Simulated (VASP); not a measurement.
# ZnCd3Te4 (Cm) in VASP: single point with PBEsol

Aim: the single point of ZnCd3Te4 with PBEsol.

All numbers are computed with VASP 6.6.1; they aren't measurements. Logs are shortened: lines on timing, memory, paths and dates and some standing lists are left out, and cuts for length are marked.

### Step 1. The cell of the first run

The structure is monoclinic, space group Cm (No. 8). Conventional cell: a = 14.978 Å, b = 4.516 Å, c = 7.822 Å, α = 90.00°, β = 100.02°, γ = 90.00°. Within 3.6 Å of Zn (site symmetry m) lie 4 Te at 2.77 Å. Cd (site symmetry m) has 4 Te at 2.77 Å within 3.6 Å. Within 3.6 Å of Cd (site symmetry m) lie 4 Te at 2.77 Å. Within 3.6 Å of Cd (site symmetry m) lie 4 Te at 2.77 Å. Within 3.6 Å of Te (site symmetry m) lie 2 Zn at 2.77 Å and 2 Cd at 2.77 Å. Te (site symmetry m) has 1 Zn at 2.77 Å and 3 Cd at 2.77 Å within 3.6 Å. Within 3.6 Å of Te (site symmetry m) lie 3 Cd at 2.77 Å and 1 Zn at 2.77 Å. Within 3.6 Å of Te (site symmetry m) lie 4 Cd at 2.77 Å.

### Step 2. Single point, PBEsol

File INCAR:

```
PREC     = Accurate       # precision mode
ENCUT    = 500            # plane-wave cutoff, eV
EDIFF    = 1E-6           # SCF threshold, eV
ISMEAR   = 0              # smearing method
SIGMA    = 0.1            # smearing width, eV
LREAL    = False          # projectors in reciprocal space
LASPH    = True           # aspherical terms in the spheres
NELM     = 120            # most SCF steps
ALGO     = Normal         # electronic algorithm
ISIF     = 2              # what is computed and relaxed
LWAVE    = False          # write WAVECAR
LCHARG   = True           # write CHGCAR
GGA      = PS             # functional
LELF     = True           # ELF
LVHAR    = True         
NBANDS   = 46             # bands
GGA_COMPAT= False
```

File KPOINTS:

```
Automatic mesh
0
Gamma
  4 4 4
```

File POSCAR:

```
ZnCd3Te4
1.0
    0.0000000000      3.1933750000     -3.1933750000
   -3.1933750000     -6.3867500000     -3.1933750000
   -6.3867500000      3.1933750000      3.1933750000
Zn Cd Te
1 3 4
Direct
    0.7500000000      0.5000000000      0.2500000000
    0.0000000000      0.0000000000      0.0000000000
    0.2500000000      0.5000000000      0.7500000000
    0.5000000000      0.0000000000      0.5000000000
    0.3125000000      0.6250000000      0.4375000000
    0.5625000000      0.1250000000      0.1875000000
    0.8125000000      0.6250000000      0.9375000000
    0.0625000000      0.1250000000      0.6875000000
```

Potentials or basis: VASP PAW PBE potentials, release 64 (Zn, Cd, Te).

Command:

```
$ cat potpaw_PBE.64/Zn/POTCAR potpaw_PBE.64/Cd/POTCAR potpaw_PBE.64/Te/POTCAR > POTCAR
$ mpirun -np 1 vasp_std > vasp.out
```

OUTCAR:

```text
PREC = Accurate
   ENCUT = 500
   EDIFF = 1E-6
   ISMEAR = 0
   LREAL = False
   LASPH = True
   NELM = 120
   ISIF = 2
   GGA = PS

 ion  position               nearest neighbor table
   1  0.750  0.500  0.250-   5 2.77   5 2.77   6 2.77   7 2.77
   2  0.000  0.000  0.000-   6 2.77   6 2.77   7 2.77   8 2.77
   3  0.250  0.500  0.750-   7 2.77   5 2.77   7 2.77   8 2.77
   4  0.500  0.000  0.500-   8 2.77   5 2.77   6 2.77   8 2.77
   5  0.312  0.625  0.438-   1 2.77   3 2.77   4 2.77   1 2.77
   6  0.562  0.125  0.188-   1 2.77   2 2.77   4 2.77   2 2.77
   7  0.812  0.625  0.938-   1 2.77   2 2.77   3 2.77   3 2.77
   8  0.062  0.125  0.688-   2 2.77   3 2.77   4 2.77   4 2.77

  LATTYP: Found a base centered monoclinic cell.
 ALAT       =    14.9782564270
 B/A-ratio  =     0.3015113446
 C/A-ratio  =     0.5222329679
 COS(beta)  =    -0.1740776560

  Lattice vectors:

 A1 = (  -3.1933750000,  -3.1933750000,  -6.3867500000)
 A2 = (  -3.1933750000,  -6.3867500000,  -3.1933750000)
 A3 = (  -6.3867500000,   3.1933750000,   3.1933750000)

Analysis of symmetry for initial positions (statically):
=====================================================================
 Subroutine PRICEL returns:
 Original cell was already a primitive cell.

 Routine SETGRP: Setting up the symmetry group for a
 base centered monoclinic supercell.

 Subroutine GETGRP returns: Found  2 space group operations
 (whereof  2 operations were pure point group operations)
 out of a pool of  4 trial point group operations.

The static configuration has the point symmetry C_1h.

Analysis of symmetry for dynamics (positions and initial velocities):
=====================================================================
 Subroutine PRICEL returns:
 Original cell was already a primitive cell.

 Routine SETGRP: Setting up the symmetry group for a
 base centered monoclinic supercell.

 Subroutine GETGRP returns: Found  2 space group operations
 (whereof  2 operations were pure point group operations)
 out of a pool of  4 trial point group operations.

The dynamic configuration has the point symmetry C_1h.

 Subroutine INISYM returns: Found  2 space group operations
 (whereof  2 operations are pure point group operations),
 and found     1 'primitive' translations

----------------------------------------------------------------------------------------

                                     Primitive cell

  volume of cell :     260.5192

  direct lattice vectors                    reciprocal lattice vectors
     0.000000000  3.193375000 -3.193375000    -0.039143539  0.117430618 -0.195717697
    -3.193375000 -6.386750000 -3.193375000    -0.078287079 -0.078287079 -0.078287079
    -6.386750000  3.193375000  3.193375000    -0.117430618  0.039143539  0.039143539

  length of vectors
     4.516114235  7.822139307  7.822139307     0.231576302  0.135597198  0.129824433

  position of ions in fractional coordinates (direct lattice)
     0.750000000  0.500000000  0.250000000
     0.000000000  0.000000000  0.000000000
     0.250000000  0.500000000  0.750000000
     0.500000000  0.000000000  0.500000000
     0.312500000  0.625000000  0.437500000
     0.562500000  0.125000000  0.187500000
     0.812500000  0.625000000  0.937500000
     0.062500000  0.125000000  0.687500000

  ion indices of the primitive-cell ions
   primitive index   ion index
                 1           1
                 2           2
                 3           3
                 4           4
                 5           5
                 6           6
                 7           7
                 8           8

----------------------------------------------------------------------------------------

 KPOINTS: Automatic mesh

Automatic generation of k-mesh.
 Grid dimensions read from file:
 generate k-points for:    4    4    4

 Generating k-lattice:

  Cartesian coordinates                     Fractional coordinates (reciprocal lattice)
    -0.009785885  0.029357655 -0.048929424     0.250000000 -0.000000000  0.000000000
    -0.019571770 -0.019571770 -0.019571770     0.000000000  0.250000000  0.000000000
    -0.029357655  0.009785885  0.009785885     0.000000000  0.000000000  0.250000000

  Length of vectors
     0.057894075  0.033899299  0.032456108

  Shift w.r.t. Gamma in fractional coordinates (k-lattice)
     0.000000000  0.000000000  0.000000000

 Subroutine IBZKPT returns following result:
 ===========================================

 Found     24 irreducible k-points:

 Following reciprocal coordinates:
            Coordinates               Weight
  0.000000  0.000000  0.000000      1.000000
  0.250000  0.000000  0.000000      4.000000
  0.500000  0.000000  0.000000      2.000000
  0.000000  0.250000  0.000000      2.000000
  0.250000  0.250000  0.000000      4.000000
  0.500000  0.250000  0.000000      2.000000
[... 16 lines left out ...]
  0.500000  0.250000  0.500000      2.000000
  0.000000  0.500000  0.500000      1.000000
   k-points           NKPTS =     24   k-points in BZ     NKDIM =     24   number of bands    NBANDS=     46
   number of dos      NEDOS =    301   number of ions     NIONS =      8
   total plane-waves  NPLWV = 129600
   dimension x,y,z NGX =    36 NGY =   60 NGZ =   60
   dimension x,y,z NGXF=    72 NGYF=  120 NGZF=  120
   ions per type =               1   3   4
   NGX,Y,Z   is equivalent  to a cutoff of  13.25, 12.75, 12.75 a.u.
   NGXF,Y,Z  is equivalent  to a cutoff of  26.50, 25.50, 25.50 a.u.
 SYSTEM =  unknown system
   PREC   = accura    normal or accurate (medium, high low for compatibility)
   ISTART =      0    job   : 0-new  1-cont  2-samecut
   ICHARG =      2    charge: 1-file 2-atom 10-const
   ISPIN  =      1    spin polarized calculation?
   LNONCOLLINEAR =      F non collinear calculations
   LSORBIT =      F    spin-orbit coupling
   LASPH  =      T    aspherical Exc in radial PAW
   ENCUT  =  500.0 eV  36.75 Ry    6.06 a.u.   8.23 14.26 14.26*2*pi/ulx,y,z
   NELM   =    120;   NELMIN=  2; NELMDL= -5     # of ELM steps
   EDIFF  = 0.1E-05   stopping-criterion for ELM
   LREAL  =      F    real-space projection
   EDIFFG = 0.1E-04   stopping-criterion for IOM
   NSW    =      0    number of steps for IOM
   IBRION =     -1    ionic relax: 0-MD 1-quasi-New 2-CG
   NFREE  =      0    steps in history (QN), initial steepest desc. (CG)
   ISIF   =      2    stress and relaxation
   ISYM   =      2    0-nonsym 1-usesym 2-fastsym
   POTIM  = 0.5000    time-step for ionic-motion
   TEBEG  =    0.0;   TEEND  =   0.0 temperature during run
   PSTRESS=    0.0 pullay stress
   NELECT =      72.0000    total number of electrons
   NUPDOWN=      -1.0000    fix difference up-down
   EMIN   =  10.00;   EMAX   =-10.00  energy-range for DOS
   EFERMI =   0.00;   METHOD = LEGACY
   ISMEAR =     0;   SIGMA  =   0.10  broadening in eV -4-tet -1-fermi 0-gaus
   EFERMI_NEDOS =   21; number of points for ismear=-14 and -15
   IALGO  =     38    algorithm
   IMIX   =      4    mixing-type and parameters
     AMIX     =   0.40;   BMIX     =  1.00
     AMIX_MAG =   1.60;   BMIX_MAG =  1.00
  volume/ion in A,a.u.               =      32.56       219.76
  Fermi-wavevector in a.u.,A,eV,Ry     =   1.066365  2.015137 15.471642  1.137134
  Thomas-Fermi vector in A             =   2.201947
   LORBIT       =      0    0 simple, 1 ext, 2 COOP (PROOUT), +10 PAW based schemes
   GGA     = PS    functional components
   LHFCALC =     F    Hartree Fock is set to
   AEXX    =    0.0000 exact exchange contribution
   IVDW    =     0    specifies the selected vdW correction
   LEPSILON=     F    determine dielectric tensor
   LRPA    =     F    only Hartree local field effects (RPA)
 non-spin polarized calculation
 Gauss-broadening in eV      SIGMA  =   0.10
  energy-cutoff  :      500.00
  volume of cell :      260.52
 maximum number of plane-waves:      6638
 NGX is ok and might be reduce to    36

 number of electron      71.9999974 magnetization

 Free energy of the ion-electron system (eV)
  ---------------------------------------------------
  ext. energy  EPLUGINS =         0.00000000
  ---------------------------------------------------
  free energy    TOTEN  =       -22.09023448 eV

  energy without entropy =      -22.09023447  energy(sigma->0) =      -22.09023447

 E-fermi :   2.7953     XC(G=0):  -8.8668

 val. band max:        2.4343559875   @ k =   0.0000   0.0000   0.0000
 cond. band min:       3.1449249112   @ k =   0.0000   0.0000   0.0000
 fundamental gap:      0.7105689238
 Fermi energy:         2.7952768147

 k-point     1 :       0.0000    0.0000    0.0000
  band No.  band energies     occupation
      1      -8.9408      2.00000
      2      -8.4901      2.00000
      3      -8.3912      2.00000
      4      -8.3171      2.00000
      5      -5.9221      2.00000
      6      -5.9142      2.00000
[... 38 lines left out ...]
     45       7.0195      0.00000
     46       7.5288      0.00000

 k-point     2 :       0.2500    0.0000    0.0000
  band No.  band energies     occupation
      1      -8.7572      2.00000
      2      -8.4409      2.00000
      3      -8.3565      2.00000
      4      -8.2705      2.00000
      5      -5.8866      2.00000
      6      -5.8712      2.00000
[... 38 lines left out ...]
     45       7.6053      0.00000
     46       7.7531      0.00000

 k-point     3 :       0.5000    0.0000    0.0000
  band No.  band energies     occupation
      1      -8.4966      2.00000
      2      -8.4256      2.00000
      3      -8.3335      2.00000
      4      -8.2436      2.00000
      5      -5.8471      2.00000
      6      -5.8413      2.00000
[... 1018 lines left out ...]
     45       7.9299      0.00000
     46       8.0251      0.00000

 k-point    24 :       0.0000    0.5000    0.5000
  band No.  band energies     occupation
      1      -8.6447      2.00000
      2      -8.5646      2.00000
      3      -8.5180      2.00000
      4      -8.4179      2.00000
      5      -5.8916      2.00000
      6      -5.8781      2.00000
[... 38 lines left out ...]
     45       7.5181      0.00000
     46       7.7004      0.00000

------------------------ aborting loop because EDIFF is reached ----------------------------------------

  FORCE on cell =-STRESS in cart. coord.  units (eV):
  Direction    XX          YY          ZZ          XY          YZ          ZX
  --------------------------------------------------------------------------------------
  -------------------------------------------------------------------------------------
  Total        0.6352709      0.8917904      0.8917904     -0.0070357     -0.2331828     -0.0070356
  in kB        3.9068776      5.4844571      5.4844571     -0.0432689     -1.4340602     -0.0432687
  external PRESSURE =       4.9585972 kB  Pullay stress =       0.0000000 kB

 VOLUME and BASIS-vectors are now :
 -----------------------------------------------------------------------------
  energy-cutoff  :      500.00
  volume of cell :      260.52
      direct lattice vectors                 reciprocal lattice vectors
     0.000000000  3.193375000 -3.193375000    -0.039143539  0.117430618 -0.195717697
    -3.193375000 -6.386750000 -3.193375000    -0.078287079 -0.078287079 -0.078287079
    -6.386750000  3.193375000  3.193375000    -0.117430618  0.039143539  0.039143539

 POSITION                                       TOTAL-FORCE (eV/Angst)
 -----------------------------------------------------------------------------------
     -3.19338      0.00000     -3.19338         0.035366      0.008964      0.008964
      0.00000      0.00000      0.00000        -0.012621     -0.009421     -0.009421
     -6.38675      0.00000      0.00000         0.006875      0.015644      0.015644
     -3.19338      3.19338      0.00000         0.009437     -0.012261     -0.012261
     -4.79006     -1.59669     -1.59669         0.925481     -0.002763     -0.002763
     -1.59669      1.59669     -1.59669        -0.481316     -0.475119     -0.475119
     -7.98344      1.59669     -1.59669        -0.480536      0.464835      0.464835
     -4.79006      1.59669      1.59669        -0.002687      0.010121      0.010121
 -----------------------------------------------------------------------------------
    total drift:                               -0.000083     -0.000089     -0.000087

  FREE ENERGIE OF THE ION-ELECTRON SYSTEM (eV)
  ---------------------------------------------------
  free  energy   TOTEN  =       -22.0902344776 eV

  energy  without entropy=      -22.0902344687  energy(sigma->0) =      -22.09023447
```

It took 8.1 min on 1 thread of Oxide Virtual Turin-like, shared host; peak memory 0.45 GiB.

What came out:

| Item | Value |
| --- | --- |
| Free energy | -22.0902 eV |
| Pressure | 0.5 GPa |
| Largest force | 0.925 eV/Å |
| Band gap on the k mesh | 0.71 eV |

Forces in eV/Å, atoms in the order of the input:
```
Zn   0.035  0.009  0.009
Cd  -0.013 -0.009 -0.009
Cd   0.007  0.016  0.016
Cd   0.009 -0.012 -0.012
Te   0.925 -0.003 -0.003
Te  -0.481 -0.475 -0.475
Te  -0.481  0.465  0.465
Te  -0.003  0.010  0.010
```

Levels at points of the mesh, in eV from the valence-band top:
```
           k point  band 32  band 33  band 34  band 35  band 36  band 37  band 38  band 39  band 40  band 41
(0.00, 0.00, 0.00)    -0.83    -0.82    -0.01     0.00     0.00     0.71     1.70     2.76     2.95     4.36
(0.50, 0.00, 0.00)    -2.05    -1.87    -1.85    -1.21    -1.18     2.94     3.35     3.42     3.50     4.35
(0.00, 0.50, 0.00)    -0.83    -0.51    -0.50    -0.41    -0.41     1.53     1.93     2.04     2.43     2.54
(0.00, 0.00, 0.50)    -1.24    -0.80    -0.77    -0.71    -0.70     2.36     2.69     2.96     3.09     3.84
(0.50, 0.00, 0.50)    -1.97    -1.48    -1.44    -0.82    -0.82     1.66     2.43     2.47     2.81     2.95
(0.00, 0.50, 0.50)    -1.42    -1.39    -1.34    -0.54    -0.47     2.29     2.65     2.86     2.94     3.47
```

Caveat: semilocal functionals underestimate gaps, and a narrow one can read as zero; the PAW data sets were made with another functional, which shifts forces and pressure a little; spin-orbit coupling is left out, which moves the levels of the heavy elements.
